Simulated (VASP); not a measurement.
# BiPt3 (P1) in VASP: a series of runs, part 2 of 2

VASP 6.6.1. The steps go on from the part before.

### 5 Single point, PBE+D4

Input file INCAR:

```
SYSTEM = BiPt3
ALGO = Normal ; EDIFF = 1E-7
ENCUT = 520 ; GGA = PE
ISIF = 2 ; ISMEAR = 1
IVDW = 13 ; LASPH = .TRUE.
LCHARG = .FALSE. ; LREAL = .FALSE.
LWAVE = .FALSE. ; NBANDS = 30
NELM = 80 ; PREC = Accurate
SIGMA = 0.05
```

Input file KPOINTS:

```
k-points
0
G
  4 4 4
  0 0 0
```

Input file POSCAR:

```
BiPt3
1.0
    4.2532400000      0.0263300000     -0.0335900000
    0.0263300000      4.1907800000     -0.0181900000
   -0.0335900000     -0.0181900000      4.1584400000
Bi Pt
1 3
Direct
    0.9300000000      0.9932400000      0.9601700000
    0.0044322227      0.4843364940      0.5018902867
    0.5310400000      0.0087000000      0.5046500000
    0.5212500000      0.5225600000      0.0232200000
```

Potentials or basis: VASP PAW PBE potentials, release 64 (Bi_d, Pt).

Run with:

```bash
> cat potpaw_PBE.64/Bi_d/POTCAR potpaw_PBE.64/Pt/POTCAR > POTCAR
> mpirun -np 1 vasp_std > vasp.out
```

OUTCAR:

```text
SYSTEM = BiPt3
   EDIFF = 1E-7
   ENCUT = 520
   GGA = PE
   ISIF = 2
   ISMEAR = 1
   IVDW = 13
   LASPH = .TRUE.
   LREAL = .FALSE.
   NELM = 80
   PREC = Accurate

 ion  position               nearest neighbor table
   1  0.930  0.993  0.960-   3 2.52   4 2.66   4 2.81   2 2.84   3 2.85   2 2.87   2 3.05   2 3.13
                             4 3.19   3 3.21   4 3.38   3 3.39
   2  0.004  0.484  0.502-   1 2.84   4 2.84   3 2.85   1 2.87   3 2.96   3 2.98   4 3.00   4 3.01
                             1 3.05   4 3.07   1 3.13   3 3.16
   3  0.531  0.009  0.505-   1 2.52   4 2.84   1 2.85   2 2.85   4 2.95   2 2.96   2 2.98   4 2.98
                             4 3.03   2 3.16   1 3.21   1 3.39
   4  0.521  0.523  0.023-   1 2.66   1 2.81   2 2.84   3 2.84   3 2.95   3 2.98   2 3.00   2 3.01
                             3 3.03   2 3.07   1 3.19   1 3.38

  LATTYP: Found a triclinic cell.
 ALAT       =     4.1586154424
 B/A-ratio  =     1.4134787363
 C/A-ratio  =     1.0228053522
 COS(alpha) =     0.0024031888
 COS(beta)  =     0.0160006554
 COS(gamma) =     0.7012253414

  Lattice vectors:

 A1 = (  -0.0335900000,  -0.0181900000,   4.1584400000)
 A2 = (  -0.0072600000,   4.1725900000,   4.1402500000)
 A3 = (  -4.2532400000,  -0.0263300000,   0.0335900000)

Analysis of symmetry for initial positions (statically):
=====================================================================
 Subroutine PRICEL returns:
 Original cell was already a primitive cell.

 Routine SETGRP: Setting up the symmetry group for a
 triclinic supercell.

 Subroutine GETGRP returns: Found  1 space group operations
 (whereof  1 operations were pure point group operations)
 out of a pool of  2 trial point group operations.

The static configuration has the point symmetry C_1 .

Analysis of symmetry for dynamics (positions and initial velocities):
=====================================================================
 Subroutine PRICEL returns:
 Original cell was already a primitive cell.

 Routine SETGRP: Setting up the symmetry group for a
 triclinic supercell.

 Subroutine GETGRP returns: Found  1 space group operations
 (whereof  1 operations were pure point group operations)
 out of a pool of  2 trial point group operations.

The dynamic configuration has the point symmetry C_1 .

 Subroutine INISYM returns: Found  1 space group operations
 (whereof  1 operations are pure point group operations),
 and found     1 'primitive' translations

----------------------------------------------------------------------------------------

                                     Primitive cell

  volume of cell :      74.1127

  direct lattice vectors                    reciprocal lattice vectors
     4.253240000  0.026330000 -0.033590000     0.235138921 -0.001469124  0.001892920
     0.026330000  4.190780000 -0.018190000    -0.001469124  0.238632773  0.001031969
    -0.033590000 -0.018190000  4.158440000     0.001892920  0.001031969  0.240494598

  length of vectors
     4.253454132  4.190902188  4.158615442     0.235151130  0.238639527  0.240504261

  position of ions in fractional coordinates (direct lattice)
     0.930000000  0.993240000  0.960170000
[... 34 lines left out ...]

 Found     36 irreducible k-points:

 Following reciprocal coordinates:
            Coordinates               Weight
  0.000000  0.000000  0.000000      1.000000
  0.250000 -0.000000  0.000000      2.000000
  0.500000 -0.000000  0.000000      1.000000
 -0.000000  0.250000  0.000000      2.000000
  0.250000  0.250000  0.000000      2.000000
  0.500000  0.250000  0.000000      2.000000
[... 16 lines left out ...]
  0.000000 -0.250000  0.250000      2.000000
  0.250000 -0.250000  0.250000      2.000000
 [... further k-points ...]
   k-points           NKPTS =     36   k-points in BZ     NKDIM =     36   number of bands    NBANDS=     30
   number of dos      NEDOS =    301   number of ions     NIONS =      4
   total plane-waves  NPLWV =  32768
   dimension x,y,z NGX =    32 NGY =   32 NGZ =   32
   dimension x,y,z NGXF=    64 NGYF=   64 NGZF=   64
   ions per type =               1   3
   NGX,Y,Z   is equivalent  to a cutoff of  12.51, 12.69, 12.79 a.u.
   NGXF,Y,Z  is equivalent  to a cutoff of  25.01, 25.39, 25.58 a.u.
 SYSTEM =  BiPt3
   PREC   = accura    normal or accurate (medium, high low for compatibility)
   ISTART =      0    job   : 0-new  1-cont  2-samecut
   ICHARG =      2    charge: 1-file 2-atom 10-const
   ISPIN  =      1    spin polarized calculation?
   LNONCOLLINEAR =      F non collinear calculations
   LSORBIT =      F    spin-orbit coupling
   LASPH  =      T    aspherical Exc in radial PAW
   ENCUT  =  520.0 eV  38.22 Ry    6.18 a.u.   7.91  7.79  7.73*2*pi/ulx,y,z
   NELM   =     80;   NELMIN=  2; NELMDL= -5     # of ELM steps
   EDIFF  = 0.1E-06   stopping-criterion for ELM
   LREAL  =      F    real-space projection
   EDIFFG = 0.1E-05   stopping-criterion for IOM
   NSW    =      0    number of steps for IOM
   IBRION =     -1    ionic relax: 0-MD 1-quasi-New 2-CG
   NFREE  =      0    steps in history (QN), initial steepest desc. (CG)
   ISIF   =      2    stress and relaxation
   ISYM   =      2    0-nonsym 1-usesym 2-fastsym
   POTIM  = 0.5000    time-step for ionic-motion
   TEBEG  =    0.0;   TEEND  =   0.0 temperature during run
   PSTRESS=    0.0 pullay stress
   NELECT =      45.0000    total number of electrons
   NUPDOWN=      -1.0000    fix difference up-down
   EMIN   =  10.00;   EMAX   =-10.00  energy-range for DOS
   EFERMI =   0.00;   METHOD = LEGACY
   ISMEAR =     1;   SIGMA  =   0.05  broadening in eV -4-tet -1-fermi 0-gaus
   EFERMI_NEDOS =   21; number of points for ismear=-14 and -15
   IALGO  =     38    algorithm
   IMIX   =      4    mixing-type and parameters
     AMIX     =   0.40;   BMIX     =  1.00
     AMIX_MAG =   1.60;   BMIX_MAG =  1.00
  volume/ion in A,a.u.               =      18.53       125.03
  Fermi-wavevector in a.u.,A,eV,Ry     =   1.386271  2.619672 26.146961  1.921747
  Thomas-Fermi vector in A             =   2.510603
   LORBIT       =      0    0 simple, 1 ext, 2 COOP (PROOUT), +10 PAW based schemes
   GGA     = PE    functional components
   LHFCALC =     F    Hartree Fock is set to
   AEXX    =    0.0000 exact exchange contribution
   IVDW    =    13    specifies the selected vdW correction
   LEPSILON=     F    determine dielectric tensor
   LRPA    =     F    only Hartree local field effects (RPA)
 non-spin polarized calculation
 Methfessel and Paxton  Order N= 1 SIGMA  =   0.05
  energy-cutoff  :      520.00
  volume of cell :       74.11
 maximum number of plane-waves:      2005
   NGX = 15   NGY = 15   NGZ = 15

 number of electron      45.0000004 magnetization

 Free energy of the ion-electron system (eV)
  ---------------------------------------------------
  ext. energy  EPLUGINS =         0.00000000
  ---------------------------------------------------
  free energy    TOTEN  =       -21.44447276 eV

  energy without entropy =      -21.44321471  energy(sigma->0) =      -21.44405341

 E-fermi :  10.0969     XC(G=0): -12.4013

 val. band max:       10.0940098159   @ k =   0.2500   0.2500   0.5000
 cond. band min:      10.1038851556   @ k =   0.2500  -0.0000   0.5000
 fundamental gap:      0.0098753397
 Fermi energy:        10.0968987767

 k-point     1 :       0.0000    0.0000    0.0000
  band No.  band energies     occupation
      1     -13.0838      2.00000
      2     -13.0521      2.00000
      3     -13.0470      2.00000
      4     -13.0395      2.00000
      5     -13.0303      2.00000
      6      -3.1155      2.00000
[... 781 lines left out ...]
     29      18.1468      0.00000
     30      18.5435      0.00000

 [... further k-points ...]

------------------------ aborting loop because EDIFF is reached ----------------------------------------

  DFT-D4 for vdW energy calculation

  Edisp (eV):   -2.76839

  FORCE on cell =-STRESS in cart. coord.  units (eV):
  Direction    XX          YY          ZZ          XY          YZ          ZX
  --------------------------------------------------------------------------------------
  -------------------------------------------------------------------------------------
  Total      -0.19873    -0.90015     0.52791     0.96936    -0.34436     1.86410
  in kB      -4.29608   -19.45958    11.41236    20.95585    -7.44451    40.29825
  external pressure =       -4.11 kB  Pullay stress =        0.00 kB

 VOLUME and BASIS-vectors are now :
 -----------------------------------------------------------------------------
  energy-cutoff  :      520.00
  volume of cell :       74.11
      direct lattice vectors                 reciprocal lattice vectors
     4.253240000  0.026330000 -0.033590000     0.235138921 -0.001469124  0.001892920
     0.026330000  4.190780000 -0.018190000    -0.001469124  0.238632773  0.001031969
    -0.033590000 -0.018190000  4.158440000     0.001892920  0.001031969  0.240494598

 POSITION                                       TOTAL-FORCE (eV/Angst)
 -----------------------------------------------------------------------------------
      3.94941      4.16947      3.94350         2.747755      0.320927      1.476287
      0.01475      2.02074      2.07812         0.957885      0.242789     -0.220636
      2.24192      0.04126      2.08056        -2.282715      0.061616     -1.296494
      2.22998      2.20324      0.06954        -1.422924     -0.625332      0.040843
 -----------------------------------------------------------------------------------
    total drift:                                0.000488     -0.000078      0.000519

  FREE ENERGIE OF THE ION-ELECTRON SYSTEM (eV)
  ---------------------------------------------------
  free  energy   TOTEN  =       -24.2128625566 eV

  energy  without entropy=      -24.2116045039  energy(sigma->0) =      -24.21244321
```

Wall time 22 s (1 thread of Intel Xeon 6975P-C (Granite Rapids), shared host); peak memory 0.22 GiB.

What came out:

| Quantity | Value |
| --- | --- |
| Free energy | -24.2129 eV |
| Pressure | -0.4 GPa |
| Largest force | 3.136 eV/Å |
| Dispersion energy per atom | -0.692 eV |

Forces on the atoms (eV/Å):
```
Bi   2.748  0.321  1.476
Pt   0.958  0.243 -0.221
Pt  -2.283  0.062 -1.296
Pt  -1.423 -0.625  0.041
```

Caveat: the k points lie up to 0.38 Å⁻¹ apart; spin-orbit coupling is left out, which moves the levels of the heavy elements; pairwise dispersion overbinds metals, which lowers pressure and volume; forces of over 1 eV/Å act on the atoms, so gaps and moduli don't describe the material at rest.

### 6 Single point, PBE+D4

Input file INCAR:

```
SYSTEM = BiPt3
  PREC = Accurate
  ENCUT = 520
  EDIFF = 1E-6
  ISMEAR = 1
  SIGMA = 0.05
  LREAL = .FALSE.
  LASPH = .TRUE.
  NELM = 80
  ALGO = Normal
  ISIF = 2
  LWAVE = .FALSE.
  LCHARG = .TRUE.
  GGA = PE
  IVDW = 13
  LELF = .TRUE.
  LVHAR = .TRUE.
  NBANDS = 30
```

Input file KPOINTS:

```
regular mesh
0
G
  4 4 4
  0 0 0
```

Edit POSCAR of step 5 so:

```diff
@@ -9,3 +9,3 @@
     0.9300000000      0.9932400000      0.9601700000
-    0.0044322227      0.4843364940      0.5018902867
+   -0.0030922227      0.4843835060      0.5018297133
     0.5310400000      0.0087000000      0.5046500000
```

Potentials or basis: VASP PAW PBE potentials, release 64 (Bi_d, Pt).

Run with:

```bash
> cat potpaw_PBE.64/Bi_d/POTCAR potpaw_PBE.64/Pt/POTCAR > POTCAR
> mpirun -np 1 vasp_std > vasp.out
```

OUTCAR:

```text
SYSTEM = BiPt3
   PREC = Accurate
   ENCUT = 520
   EDIFF = 1E-6
   ISMEAR = 1
   LREAL = .FALSE.
   LASPH = .TRUE.
   NELM = 80
   ISIF = 2
   GGA = PE
   IVDW = 13

 ion  position               nearest neighbor table
   1  0.930  0.993  0.960-   3 2.52   4 2.66   4 2.81   2 2.84   3 2.85   2 2.86   2 3.05   2 3.12
                             4 3.19   3 3.21   4 3.38   3 3.39
   2  0.997  0.484  0.502-   4 2.82   3 2.83   1 2.84   1 2.86   3 2.94   4 2.99   3 3.00   4 3.02
                             1 3.05   4 3.09   1 3.12   3 3.18
   3  0.531  0.009  0.505-   1 2.52   2 2.83   4 2.84   1 2.85   2 2.94   4 2.95   4 2.98   2 3.00
                             4 3.03   2 3.18   1 3.21   1 3.39
   4  0.521  0.523  0.023-   1 2.66   1 2.81   2 2.82   3 2.84   3 2.95   3 2.98   2 2.99   2 3.02
                             3 3.03   2 3.09   1 3.19   1 3.38

  LATTYP: Found a triclinic cell.
 ALAT       =     4.1586154424
 B/A-ratio  =     1.4134787363
 C/A-ratio  =     1.0228053522
 COS(alpha) =     0.0024031888
 COS(beta)  =     0.0160006554
 COS(gamma) =     0.7012253414

  Lattice vectors:

 A1 = (  -0.0335900000,  -0.0181900000,   4.1584400000)
 A2 = (  -0.0072600000,   4.1725900000,   4.1402500000)
 A3 = (  -4.2532400000,  -0.0263300000,   0.0335900000)

Analysis of symmetry for initial positions (statically):
=====================================================================
 Subroutine PRICEL returns:
 Original cell was already a primitive cell.

 Routine SETGRP: Setting up the symmetry group for a
 triclinic supercell.

 Subroutine GETGRP returns: Found  1 space group operations
 (whereof  1 operations were pure point group operations)
 out of a pool of  2 trial point group operations.

The static configuration has the point symmetry C_1 .

Analysis of symmetry for dynamics (positions and initial velocities):
=====================================================================
 Subroutine PRICEL returns:
 Original cell was already a primitive cell.

 Routine SETGRP: Setting up the symmetry group for a
[... 131 lines left out ...]
  volume/ion in A,a.u.               =      18.53       125.03
  Fermi-wavevector in a.u.,A,eV,Ry     =   1.386271  2.619672 26.146961  1.921747
  Thomas-Fermi vector in A             =   2.510603
   LORBIT       =      0    0 simple, 1 ext, 2 COOP (PROOUT), +10 PAW based schemes
   GGA     = PE    functional components
   LHFCALC =     F    Hartree Fock is set to
   AEXX    =    0.0000 exact exchange contribution
   IVDW    =    13    specifies the selected vdW correction
   LEPSILON=     F    determine dielectric tensor
   LRPA    =     F    only Hartree local field effects (RPA)
 non-spin polarized calculation
 Methfessel and Paxton  Order N= 1 SIGMA  =   0.05
  energy-cutoff  :      520.00
  volume of cell :       74.11
 maximum number of plane-waves:      2005
   NGX = 15   NGY = 15   NGZ = 15

 number of electron      45.0000005 magnetization

 Free energy of the ion-electron system (eV)
  ---------------------------------------------------
  ext. energy  EPLUGINS =         0.00000000
  ---------------------------------------------------
  free energy    TOTEN  =       -21.41240029 eV

  energy without entropy =      -21.41136774  energy(sigma->0) =      -21.41205610

 E-fermi :  10.1042     XC(G=0): -12.3993

 val. band max:       10.0778998173   @ k =   0.5000   0.2500   0.5000
 cond. band min:      10.1052607490   @ k =   0.2500   0.2500   0.5000
 fundamental gap:      0.0273609317
 Fermi energy:        10.1042156393

 k-point     1 :       0.0000    0.0000    0.0000
  band No.  band energies     occupation
      1     -13.0829      2.00000
      2     -13.0510      2.00000
      3     -13.0458      2.00000
      4     -13.0387      2.00000
      5     -13.0300      2.00000
      6      -3.1220      2.00000
[... 781 lines left out ...]
     29      18.1346      0.00000
     30      18.5514      0.00000

 [... further k-points ...]

------------------------ aborting loop because EDIFF is reached ----------------------------------------

  DFT-D4 for vdW energy calculation

  Edisp (eV):   -2.76798

  FORCE on cell =-STRESS in cart. coord.  units (eV):
  Direction    XX          YY          ZZ          XY          YZ          ZX
  --------------------------------------------------------------------------------------
  -------------------------------------------------------------------------------------
  Total      -0.06955    -0.70499     0.72986     0.97938    -0.33846     1.91702
  in kB      -1.50351   -15.24060    15.77826    21.17245    -7.31681    41.44237
  external pressure =       -0.32 kB  Pullay stress =        0.00 kB

 VOLUME and BASIS-vectors are now :
 -----------------------------------------------------------------------------
  energy-cutoff  :      520.00
  volume of cell :       74.11
      direct lattice vectors                 reciprocal lattice vectors
     4.253240000  0.026330000 -0.033590000     0.235138921 -0.001469124  0.001892920
     0.026330000  4.190780000 -0.018190000    -0.001469124  0.238632773  0.001031969
    -0.033590000 -0.018190000  4.158440000     0.001892920  0.001031969  0.240494598

 POSITION                                       TOTAL-FORCE (eV/Angst)
 -----------------------------------------------------------------------------------
      3.94941      4.16947      3.94350         2.794814      0.312336      1.478613
      4.23599      2.04707      2.04453         1.073817      0.252508     -0.217039
      2.24192      0.04126      2.08056        -2.365775      0.055503     -1.293659
      2.22998      2.20324      0.06954        -1.502856     -0.620347      0.032085
 -----------------------------------------------------------------------------------
    total drift:                                0.001453      0.000115      0.001117

  FREE ENERGIE OF THE ION-ELECTRON SYSTEM (eV)
  ---------------------------------------------------
  free  energy   TOTEN  =       -24.1803771223 eV

  energy  without entropy=      -24.1793445731  energy(sigma->0) =      -24.18003294
```

stdout:

```text
POSCAR found type information on POSCAR BiPt
 POSCAR found :  2 types and       4 ions
 scaLAPACK will be used
 LDA part: xc-table for (Slater+PW92), standard interpolation
 POSCAR, INCAR and KPOINTS ok, starting setup
 FFT: planning ... GRIDC
 FFT: planning ... GRID_SOFT
 FFT: planning ... GRID
 WAVECAR not read
 entering main loop
```

Run time: 21 s. Hardware: 1 thread of Intel Xeon 6975P-C (Granite Rapids), shared host; peak memory 0.22 GiB.

Results:

| Item | Value |
| --- | --- |
| Free energy | -24.1804 eV |
| Pressure | 0.0 GPa |
| Largest force | 3.177 eV/Å |
| Dispersion energy per atom | -0.692 eV |

Forces on the atoms (eV/Å):
```
Bi   2.795  0.312  1.479
Pt   1.074  0.253 -0.217
Pt  -2.366  0.056 -1.294
Pt  -1.503 -0.620  0.032
```

Caveat: the k points lie up to 0.38 Å⁻¹ apart; spin-orbit coupling is left out, which moves the levels of the heavy elements; pairwise dispersion overbinds metals, which lowers pressure and volume; forces of over 1 eV/Å act on the atoms, so gaps and moduli don't describe the material at rest.
